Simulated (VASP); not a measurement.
Crystal: CsH.

```xyz
4
Lattice="4.2835 0.0000 0.0000 -2.1418 3.7096 0.0000 0.0000 0.0000 6.9950" Properties=species:S:1:pos:R:3 pbc="T T T"
Cs    0.0000    2.4731    0.0000
Cs    2.1418    1.2365    3.4975
H     0.0000    2.4731    2.6231
H     2.1418    1.2365    6.1206
```

| Item | Value |
| --- | --- |
| Program | VASP 6.6.1 |
| Task | relaxation of cell and atoms |
| Functional | PBE |
| Potentials or basis | VASP PAW PBE potentials, release 64 (Cs_sv, H) |
| Cutoff | 600 eV |
| k mesh | 6 × 6 × 4 |
| Occupations | fermi-dirac, width 0.02 eV |
| Spin | no spin polarisation |

At the start: pressure 5.9 GPa; volume 27.79 Å³/atom.

Problem. Where does the relaxation end?

Solution. Over 40 steps the energy falls by 225.4 meV/atom and the volume is 39.43 Å³/atom (+41.9 %); space group P6_3/mmc (No. 194, to 0.05 Å).

Step by step:
```csv
step,energy change (eV),largest force (eV/Å),pressure (GPa),volume (Å³)
1,0.0000,0.0154,5.89,111.15
2,-0.4715,0.0262,3.10,128.40
3,-0.7832,0.0288,0.56,158.48
4,-0.8026,0.0276,0.10,168.02
5,-0.8035,0.0272,0.00,170.57
6,-0.8032,0.0270,-0.05,171.94
7,-0.8038,0.0277,-0.03,171.42
8,-0.8051,0.0306,0.03,169.88
9,-0.8056,0.0395,0.15,166.80
10,-0.8057,0.0363,0.11,167.82
11,-0.8063,0.0355,0.10,167.91
12,-0.8079,0.0334,0.09,168.17
13,-0.8107,0.0308,0.05,168.66
14,-0.8153,0.0307,-0.02,169.55
15,-0.8241,0.0468,-0.19,170.96
16,-0.8486,0.0979,-0.46,172.19
17,-0.1577,0.8589,1.64,167.53
18,-0.8124,0.1855,-0.33,172.19
19,-0.7777,0.1315,-0.16,171.07
20,-0.8042,0.2094,-0.32,172.18
21,-0.8036,0.2046,-0.31,171.85
22,-0.8048,0.2130,-0.32,172.08
23,-0.8053,0.2118,-0.33,172.11
24,-0.8064,0.2080,-0.33,172.19
25,-0.8084,0.2000,-0.35,172.34
26,-0.8105,0.1816,-0.36,172.61
27,-0.8124,0.1792,-0.36,172.44
28,-0.8180,0.1721,-0.36,171.92
29,-0.8288,0.1584,-0.35,170.90
30,-0.8479,0.1330,-0.32,168.84
31,-0.8771,0.0891,-0.24,164.73
32,-0.8978,0.0276,0.06,156.54
33,-0.8981,0.0323,0.03,157.36
34,-0.8986,0.0305,0.02,157.44
35,-0.8998,0.0250,0.01,157.68
36,-0.9011,0.0123,-0.02,158.15
37,-0.9013,0.0065,-0.03,158.35
38,-0.9015,0.0019,0.00,157.74
39,-0.9015,0.0001,0.01,157.47
40,-0.9015,0.0006,0.00,157.73
```

Final structure:
```
Cs H
1.0
     5.32656    0.00000    0.00000
    -2.66328    4.61293    0.00000
     0.00000    0.00000    6.41942
Cs H
2 2
Cartesian
  0.0000 3.0753 6.0176
  2.6633 1.5376 2.8079
  0.0000 3.0753 2.8091
  2.6633 1.5376 6.0189
```

Caveat: the volume moved by over 15 % at a fixed basis, so the end points are rough.

Timing: the PBE cell relaxation behind this (4 atoms in its input) took 10 min (wall time) on one MPI rank of AMD EPYC 9R45 (Zen 5). Command: `mpirun -np 1 vasp_std > vasp.out`. The host was shared with other jobs.
